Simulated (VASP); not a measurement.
Runs of VASP 6.6.1 on Ti2Cd. The structure is that of space group I4/mmm (No. 139), or close to it. The cells are those of the table. 

| task | cell | cutoff (eV) | gap on the mesh (eV) | pressure (GPa) | largest force (eV/Å) |
| --- | --- | --- | --- | --- | --- |
| single point | a = 6.998 Å, angles 156.9, 156.9, 33.0°, 3 atoms | 520 | none | (a) | 0.19 |
| single point | a = 7.147 Å, angles 156.4, 156.4, 33.6°, 3 atoms | 520 | none | -12.1 | 0.44 |
| electric field gradients | a = 7.009 Å, angles 156.4, 156.4, 33.6°, 3 atoms | 400 | none | -8.5 | 0.26 |
| single point | a = 6.986 Å, angles 156.4, 156.4, 33.6°, 3 atoms | 520 | none | -6.9 | 0.23 |
| single point | a = 7.003 Å, angles 156.6, 156.6, 33.3°, 3 atoms | 520 | none | -6.0 | 0.23 |
| single point | a = 6.945 Å, angles 156.2, 156.2, 33.9°, 3 atoms | 520 | none | -6.9 | 0.20 |
| single point | a = 7.138 Å, angles 156.8, 156.8, 33.0°, 3 atoms | 520 | none | (b) | 0.39 |

Alike in all rows: level LDA; potentials or basis VASP PAW LDA potentials, release 64 (Ti_sv, Cd); no spin polarisation; k mesh 16 × 16 × 16; smearing fermi-dirac 0.08 eV.

**Question.** Estimate the missing entries.

**Answer.** (a) -4.0; (b) -9.4.

Caveats: the cell stands under tension.

A k mesh can miss the band edges, and the runs leave out spin-orbit coupling on Cd.

A gap of «none» marks levels without a gap at the run's occupations.

Run times: 7 timed runs behind this (inputs of 3 atoms) took 17 to 29 min of wall time each (median 21 min), on one MPI rank of Intel Xeon 6975P-C (Granite Rapids) or virtual AMD Turin. Launch command: `mpirun -np 1 vasp_std > vasp.out`. The hosts were shared with other jobs.
